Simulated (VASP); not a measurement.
# V2N3 (P-3m1) in VASP: a series of runs

Runs on V2N3. Level: PBEsol. Tasks: single point.

Program: VASP 6.6.1. These are calculated values, not measurements. Logs are shortened: lines on timing, memory, paths and dates and some standing lists are left out, and cuts for length are marked.

**1. The cell of the first run**

Symmetry: P-3m1, No. 164, trigonal system. The conventional cell has a = 2.818 Å, b = 2.818 Å, c = 6.030 Å, α = 90.00°, β = 90.00°, γ = 120.00°. V (site symmetry 3m) has 6 N at 2.01 to 2.02 Å within 2.7 Å. N (site symmetry -3m) has 6 V at 2.02 Å and 2 N at 2.37 Å within 2.7 Å. Within 1.7 Å of N (site symmetry 3m) lie 1 N at 1.30 Å.

**2. Single point, PBEsol**

The input, INCAR:

```
PREC = Accurate
ENCUT = 520
EDIFF = 1E-6
ISMEAR = 0
SIGMA = 0.15
LREAL = False
LASPH = True
NELM = 60
ALGO = Normal
ISIF = 2
LWAVE = False
LCHARG = False
GGA = PS
NBANDS = 28
```

The input, KPOINTS:

```
Automatic mesh
0
Gamma
  24 24 10
```

The input, POSCAR:

```
V2N3
1.0
    2.8178710001      0.0000000000      0.0000000000
   -1.4089355001      2.4403478707      0.0000000000
    0.0000000000      0.0000000000      6.0299961445
V N
2 3
Direct
    0.6666666667      0.3333333333      0.3021155180
    0.3333333333      0.6666666667      0.6978844820
    0.0000000000      0.0000000000      0.5000000000
    0.0000000000      0.0000000000      0.1074399115
    0.0000000000      0.0000000000      0.8925600885
```

Potentials or basis: VASP PAW PBE potentials, release 64 (V_sv, N).

The run is started by

```sh
> cat potpaw_PBE.64/V_sv/POTCAR potpaw_PBE.64/N/POTCAR > POTCAR
> mpirun -np 1 vasp_std > vasp.out
```

OUTCAR:

```text
PREC = Accurate
   ENCUT = 520
   EDIFF = 1E-6
   ISMEAR = 0
   LREAL = False
   LASPH = True
   NELM = 60
   ISIF = 2
   GGA = PS

 ion  position               nearest neighbor table
   1  0.667  0.333  0.302-   4 2.01   4 2.01   4 2.01   3 2.02   3 2.02   3 2.02   2 2.89   2 2.89
                             2 2.89
   2  0.333  0.667  0.698-   5 2.01   5 2.01   5 2.01   3 2.02   3 2.02   3 2.02   1 2.89   1 2.89
                             1 2.89
   3  0.000  0.000  0.500-   1 2.02   2 2.02   1 2.02   2 2.02   1 2.02   2 2.02
   4  0.000  0.000  0.107-   5 1.30   1 2.01   1 2.01   1 2.01
   5  0.000  0.000  0.893-   4 1.30   2 2.01   2 2.01   2 2.01

  LATTYP: Found a hexagonal cell.
 ALAT       =     2.8178710001
 C/A-ratio  =     2.1399120628

  Lattice vectors:

 A1 = (   2.8178710001,   0.0000000000,   0.0000000000)
 A2 = (  -1.4089355001,   2.4403478707,   0.0000000000)
 A3 = (   0.0000000000,   0.0000000000,   6.0299961445)

Analysis of symmetry for initial positions (statically):
=====================================================================
 Subroutine PRICEL returns:
 Original cell was already a primitive cell.

 Routine SETGRP: Setting up the symmetry group for a
 hexagonal supercell.

 Subroutine GETGRP returns: Found 12 space group operations
 (whereof 12 operations were pure point group operations)
 out of a pool of 24 trial point group operations.

The static configuration has the point symmetry D_3d.

Analysis of symmetry for dynamics (positions and initial velocities):
=====================================================================
 Subroutine PRICEL returns:
 Original cell was already a primitive cell.

 Routine SETGRP: Setting up the symmetry group for a
 hexagonal supercell.

 Subroutine GETGRP returns: Found 12 space group operations
 (whereof 12 operations were pure point group operations)
 out of a pool of 24 trial point group operations.

The dynamic configuration has the point symmetry D_3d.

 Subroutine INISYM returns: Found 12 space group operations
 (whereof 12 operations are pure point group operations),
 and found     1 'primitive' translations

----------------------------------------------------------------------------------------

                                     Primitive cell

  volume of cell :      41.4658

  direct lattice vectors                    reciprocal lattice vectors
     2.817871000  0.000000000  0.000000000     0.354877849  0.204888822  0.000000000
    -1.408935500  2.440347871  0.000000000     0.000000000  0.409777644  0.000000000
     0.000000000  0.000000000  6.029996145     0.000000000  0.000000000  0.165837585

  length of vectors
     2.817871000  2.817871000  6.029996145     0.409777644  0.409777644  0.165837585

  position of ions in fractional coordinates (direct lattice)
     0.666666667  0.333333333  0.302115518
     0.333333333  0.666666667  0.697884482
     0.000000000  0.000000000  0.500000000
     0.000000000  0.000000000  0.107439912
     0.000000000  0.000000000  0.892560088

  ion indices of the primitive-cell ions
   primitive index   ion index
                 1           1
                 2           2
                 3           3
                 4           4
                 5           5

----------------------------------------------------------------------------------------

 KPOINTS: Automatic mesh

Automatic generation of k-mesh.
 Grid dimensions read from file:
 generate k-points for:   24   24   10

 Generating k-lattice:

  Cartesian coordinates                     Fractional coordinates (reciprocal lattice)
     0.014786577  0.008537034  0.000000000     0.041666667  0.000000000  0.000000000
     0.000000000  0.017074068  0.000000000     0.000000000  0.041666667  0.000000000
     0.000000000  0.000000000  0.016583759     0.000000000  0.000000000  0.100000000

  Length of vectors
     0.017074068  0.017074068  0.016583759

  Shift w.r.t. Gamma in fractional coordinates (k-lattice)
     0.000000000  0.000000000  0.000000000

 Subroutine IBZKPT returns following result:
 ===========================================

 Found    558 irreducible k-points:

 Following reciprocal coordinates:
            Coordinates               Weight
  0.000000  0.000000  0.000000      1.000000
  0.041667  0.000000  0.000000      6.000000
  0.083333  0.000000  0.000000      6.000000
  0.125000  0.000000  0.000000      6.000000
  0.166667  0.000000  0.000000      6.000000
  0.208333  0.000000  0.000000      6.000000
[... 16 lines left out ...]
  0.416667  0.041667  0.000000     12.000000
  0.458333  0.041667  0.000000     12.000000
 [... further k-points ...]
   k-points           NKPTS =    558   k-points in BZ     NKDIM =    558   number of bands    NBANDS=     28
   number of dos      NEDOS =    301   number of ions     NIONS =      5
   total plane-waves  NPLWV =  27648
   dimension x,y,z NGX =    24 NGY =   24 NGZ =   48
   dimension x,y,z NGXF=    48 NGYF=   48 NGZF=   96
   ions per type =               2   3
   NGX,Y,Z   is equivalent  to a cutoff of  14.16, 14.16, 13.23 a.u.
   NGXF,Y,Z  is equivalent  to a cutoff of  28.32, 28.32, 26.47 a.u.
 SYSTEM =  unknown system
   PREC   = accura    normal or accurate (medium, high low for compatibility)
   ISTART =      0    job   : 0-new  1-cont  2-samecut
   ICHARG =      2    charge: 1-file 2-atom 10-const
   ISPIN  =      1    spin polarized calculation?
   LNONCOLLINEAR =      F non collinear calculations
   LSORBIT =      F    spin-orbit coupling
   LASPH  =      T    aspherical Exc in radial PAW
   ENCUT  =  520.0 eV  38.22 Ry    6.18 a.u.   5.24  5.24 11.21*2*pi/ulx,y,z
   NELM   =     60;   NELMIN=  2; NELMDL= -5     # of ELM steps
   EDIFF  = 0.1E-05   stopping-criterion for ELM
   LREAL  =      F    real-space projection
   EDIFFG = 0.1E-04   stopping-criterion for IOM
   NSW    =      0    number of steps for IOM
   IBRION =     -1    ionic relax: 0-MD 1-quasi-New 2-CG
   NFREE  =      0    steps in history (QN), initial steepest desc. (CG)
   ISIF   =      2    stress and relaxation
   ISYM   =      2    0-nonsym 1-usesym 2-fastsym
   POTIM  = 0.5000    time-step for ionic-motion
   TEBEG  =    0.0;   TEEND  =   0.0 temperature during run
   PSTRESS=    0.0 pullay stress
   NELECT =      41.0000    total number of electrons
   NUPDOWN=      -1.0000    fix difference up-down
   EMIN   =  10.00;   EMAX   =-10.00  energy-range for DOS
   EFERMI =   0.00;   METHOD = LEGACY
   ISMEAR =     0;   SIGMA  =   0.15  broadening in eV -4-tet -1-fermi 0-gaus
   EFERMI_NEDOS =   21; number of points for ismear=-14 and -15
   IALGO  =     38    algorithm
   IMIX   =      4    mixing-type and parameters
     AMIX     =   0.40;   BMIX     =  1.00
     AMIX_MAG =   1.60;   BMIX_MAG =  1.00
  volume/ion in A,a.u.               =       8.29        55.96
  Fermi-wavevector in a.u.,A,eV,Ry     =   1.630946  3.082040 36.191276  2.659984
  Thomas-Fermi vector in A             =   2.723163
   LORBIT       =      0    0 simple, 1 ext, 2 COOP (PROOUT), +10 PAW based schemes
   GGA     = PS    functional components
   LHFCALC =     F    Hartree Fock is set to
   AEXX    =    0.0000 exact exchange contribution
   IVDW    =     0    specifies the selected vdW correction
   LEPSILON=     F    determine dielectric tensor
   LRPA    =     F    only Hartree local field effects (RPA)
 non-spin polarized calculation
 Gauss-broadening in eV      SIGMA  =   0.15
  energy-cutoff  :      520.00
  volume of cell :       41.47
 maximum number of plane-waves:      1133
 NGX is ok and might be reduce to    24

 number of electron      40.9999993 magnetization

 Free energy of the ion-electron system (eV)
  ---------------------------------------------------
  ext. energy  EPLUGINS =         0.00000000
  ---------------------------------------------------
  free energy    TOTEN  =       -49.79229356 eV

  energy without entropy =      -49.76588656  energy(sigma->0) =      -49.77909006

 E-fermi :  10.4774     XC(G=0): -13.5847

 val. band max:       10.4765500526   @ k =   0.3333   0.0833   0.0000
 cond. band min:      10.4790411871   @ k =   0.3333   0.0417   0.1000
 fundamental gap:      0.0024911346
 Fermi energy:        10.4773837886

 k-point     1 :       0.0000    0.0000    0.0000
  band No.  band energies     occupation
      1     -54.0520      2.00000
      2     -54.0071      2.00000
      3     -28.1561      2.00000
      4     -27.8333      2.00000
      5     -27.8291      2.00000
      6     -27.8291      2.00000
[... 20 lines left out ...]
     27      14.1688      0.00000
     28      14.7595      0.00000

 k-point     2 :       0.0417    0.0000    0.0000
  band No.  band energies     occupation
      1     -54.0506      2.00000
      2     -54.0060      2.00000
      3     -28.1533      2.00000
      4     -27.8461      2.00000
      5     -27.8317      2.00000
      6     -27.8251      2.00000
[... 20 lines left out ...]
     27      14.1734      0.00000
     28      14.7516      0.00000

 k-point     3 :       0.0833    0.0000    0.0000
  band No.  band energies     occupation
      1     -54.0463      2.00000
      2     -54.0027      2.00000
      3     -28.1452      2.00000
      4     -27.8745      2.00000
      5     -27.8406      2.00000
      6     -27.8393      2.00000
[... 20 lines left out ...]
     27      14.1914      0.00000
     28      14.7252      0.00000

 k-point     4 :       0.1250    0.0000    0.0000
  band No.  band energies     occupation
      1     -54.0394      2.00000
      2     -53.9976      2.00000
      3     -28.1328      2.00000
      4     -27.9176      2.00000
      5     -27.8796      2.00000
      6     -27.8509      2.00000
[... 20 lines left out ...]
     27      14.2312      0.00000
     28      14.6837      0.00000

 k-point     5 :       0.1667    0.0000    0.0000
  band No.  band energies     occupation
      1     -54.0304      2.00000
      2     -53.9909      2.00000
      3     -28.1186      2.00000
      4     -27.9729      2.00000
      5     -27.9281      2.00000
      6     -27.8655      2.00000
[... 20 lines left out ...]
     27      14.2969      0.00000
     28      14.6309      0.00000

 k-point     6 :       0.2083    0.0000    0.0000
  band No.  band energies     occupation
      1     -54.0198      2.00000
      2     -53.9832      2.00000
      3     -28.1101      2.00000
      4     -28.0351      2.00000
      5     -27.9770      2.00000
      6     -27.8821      2.00000
[... 463 lines left out ...]
      5     -27.9692      2.00000
      6     -27.9426      2.00000
[... 20 lines left out ...]
     27      14.1660      0.00000
     28      14.7490      0.00000

 k-point    22 :       0.3750    0.0417    0.0000
  band No.  band energies     occupation
      1     -53.9708      2.00000
      2     -53.9513      2.00000
      3     -28.3250      2.00000
      4     -28.2661      2.00000
      5     -27.9584      2.00000
      6     -27.9446      2.00000
[... 20 lines left out ...]
     27      14.2366      0.00000
     28      14.8034      0.00000

 k-point    23 :       0.4167    0.0417    0.0000
  band No.  band energies     occupation
      1     -53.9642      2.00000
      2     -53.9479      2.00000
      3     -28.3584      2.00000
      4     -28.2957      2.00000
      5     -27.9656      2.00000
      6     -27.9295      2.00000
[... 20 lines left out ...]
     27      14.3627      0.00000
     28      14.8488      0.00000

 k-point    24 :       0.4583    0.0417    0.0000
  band No.  band energies     occupation
      1     -53.9606      2.00000
      2     -53.9463      2.00000
      3     -28.3757      2.00000
      4     -28.3111      2.00000
      5     -27.9699      2.00000
      6     -27.9212      2.00000
[... 20 lines left out ...]
     27      14.4320      0.00000
     28      14.8841      0.00000

 [... further k-points ...]

------------------------ aborting loop because EDIFF is reached ----------------------------------------

  FORCE on cell =-STRESS in cart. coord.  units (eV):
  Direction    XX          YY          ZZ          XY          YZ          ZX
  --------------------------------------------------------------------------------------
  -------------------------------------------------------------------------------------
  Total       -1.3012615     -1.3012615      6.6805431      0.0000000     -0.0000000     -0.0000000
  in kB      -50.2788425    -50.2788426    258.1264275      0.0000000     -0.0000000     -0.0000000
  external PRESSURE =      52.5229141 kB  Pullay stress =       0.0000000 kB

 VOLUME and BASIS-vectors are now :
 -----------------------------------------------------------------------------
  energy-cutoff  :      520.00
  volume of cell :       41.47
      direct lattice vectors                 reciprocal lattice vectors
     2.817871000  0.000000000  0.000000000     0.354877849  0.204888822  0.000000000
    -1.408935500  2.440347871  0.000000000     0.000000000  0.409777644  0.000000000
     0.000000000  0.000000000  6.029996145     0.000000000  0.000000000  0.165837585

 POSITION                                       TOTAL-FORCE (eV/Angst)
 -----------------------------------------------------------------------------------
      1.40894      0.81345      1.82176         0.000000     -0.000000      0.279006
     -0.00000      1.62690      4.20824        -0.000000      0.000000     -0.279006
      0.00000      0.00000      3.01500        -0.000000      0.000000      0.000000
      0.00000      0.00000      0.64786        -0.000000      0.000000      1.193831
      0.00000      0.00000      5.38213        -0.000000     -0.000000     -1.193831
 -----------------------------------------------------------------------------------
    total drift:                               -0.000000      0.000000      0.000000

  FREE ENERGIE OF THE ION-ELECTRON SYSTEM (eV)
  ---------------------------------------------------
  free  energy   TOTEN  =       -49.7922935612 eV

  energy  without entropy=      -49.7658865604  energy(sigma->0) =      -49.77909006
```

Wall time 3.9 min (1 thread of Intel Xeon 6975P-C (Granite Rapids), shared host); peak memory 0.59 GiB.

Results:

| Item | Value |
| --- | --- |
| Free energy | -49.7923 eV |
| Pressure | 5.3 GPa |
| Largest force | 1.194 eV/Å |
| Band gap on the k mesh | zero (an odd number of electrons rules out a gap without spin polarisation) |

Forces in eV/Å, atoms in the order of the input:
```
V    0.000  0.000  0.279
V    0.000  0.000 -0.279
N    0.000  0.000  0.000
N    0.000  0.000  1.194
N    0.000  0.000 -1.194
```

Levels at points of the mesh, in eV from the Fermi level:
| k point | band 16 | band 17 | band 18 | band 19 | band 20 | band 21 | band 22 | band 23 | band 24 | band 25 |
| --- | --- | --- | --- | --- | --- | --- | --- | --- | --- | --- |
| (0.00, 0.00, 0.00) | -4.05 | -4.05 | -2.28 | -2.28 | -0.61 | 0.25 | 0.25 | 1.24 | 2.04 | 2.04 |
| (0.50, 0.00, 0.00) | -5.05 | -4.27 | -3.40 | -1.46 | -1.28 | 0.38 | 1.64 | 1.85 | 2.16 | 2.35 |
| (0.00, 0.00, 0.50) | -4.64 | -3.31 | -1.34 | -1.34 | -1.29 | 0.12 | 0.12 | 1.08 | 1.08 | 1.17 |
| (0.50, 0.00, 0.50) | -5.00 | -4.84 | -2.37 | -1.69 | -0.83 | 0.39 | 1.58 | 2.16 | 2.34 | 2.42 |

Caveat: the stress differs along the axes, from -5 to 26 GPa; the PAW data sets were made with another functional, which shifts forces and pressure a little; an odd number of electrons without spin polarisation forces a metal; a magnetic or distorted state may lie lower; the run has no spin polarisation.

**3. Single point, PBEsol**

This run uses another cell than the first one, of the same volume but with other edges.

The input, INCAR:

```
ALGO     = Normal         # electronic algorithm
EDIFF    = 1E-6           # SCF threshold, eV
ENCUT    = 520            # plane-wave cutoff, eV
GGA      = PS             # functional
ISIF     = 2              # what is computed and relaxed
ISMEAR   = 0              # smearing method
LASPH    = True           # aspherical terms in the spheres
LCHARG   = False          # write CHGCAR
LREAL    = False          # projectors in reciprocal space
LWAVE    = False          # write WAVECAR
NBANDS   = 28             # bands
NELM     = 80             # most SCF steps
PREC     = Accurate       # precision mode
SIGMA    = 0.15           # smearing width, eV
```

The input, KPOINTS:

```
k-points
0
Gamma
  24 24 10
```

Changes to POSCAR since step 2:

```diff
@@ -2,5 +2,5 @@
 1.0
-    2.8178710001      0.0000000000      0.0000000000
-   -1.4089355001      2.4403478707      0.0000000000
-    0.0000000000      0.0000000000      6.0299961445
+    2.7349438781      0.0000000000      0.0000000000
+   -1.3674719390      2.3685308763      0.0000000000
+    0.0000000000      0.0000000000      6.4012149640
 V N
```

Potentials or basis: VASP PAW PBE potentials, release 64 (V_sv, N).

The run is started by

```sh
> cat potpaw_PBE.64/V_sv/POTCAR potpaw_PBE.64/N/POTCAR > POTCAR
> mpirun -np 1 vasp_std > vasp.out
```

Run time: 3.9 min. Hardware: 1 thread of Intel Xeon 6975P-C (Granite Rapids), shared host; peak memory 0.56 GiB.

The run converged. Its results:

| Quantity | Value |
| --- | --- |
| Free energy | -49.7592 eV |
| Pressure | -3.5 GPa |
| Largest force | 0.847 eV/Å |
| Band gap on the k mesh | zero (an odd number of electrons rules out a gap without spin polarisation) |

Forces in eV/Å, atoms in the order of the input:
```
V    0.000  0.000 -0.438
V    0.000  0.000  0.438
N    0.000  0.000  0.000
N    0.000  0.000 -0.847
N    0.000  0.000  0.847
```

Stress tensor (GPa, compression positive):
```
  7.88   0.00   0.00
  0.00   7.88   0.00
  0.00   0.00 -26.26
```

Levels at points of the mesh, in eV from the Fermi level:
| k point | band 17 | band 18 | band 19 | band 20 | band 21 | band 22 | band 23 | band 24 | band 25 | band 26 |
| --- | --- | --- | --- | --- | --- | --- | --- | --- | --- | --- |
| (0.00, 0.00, 0.00) | -3.08 | -1.77 | -1.77 | -0.67 | 0.61 | 0.61 | 0.93 | 2.20 | 2.20 | 3.76 |
| (0.50, 0.00, 0.00) | -3.42 | -3.30 | -1.27 | -1.21 | 0.10 | 2.15 | 2.36 | 2.68 | 2.87 | 3.62 |
| (0.00, 0.00, 0.50) | -3.55 | -1.75 | -0.96 | -0.96 | 0.34 | 0.34 | 1.03 | 1.64 | 1.64 | 3.71 |
| (0.50, 0.00, 0.50) | -4.31 | -2.31 | -2.00 | -0.33 | 0.23 | 2.04 | 2.51 | 2.69 | 2.74 | 2.86 |

Caveat: the stress differs along the axes, from -26 to 8 GPa; the PAW data sets were made with another functional, which shifts forces and pressure a little; an odd number of electrons without spin polarisation forces a metal; a magnetic or distorted state may lie lower; the run has no spin polarisation.
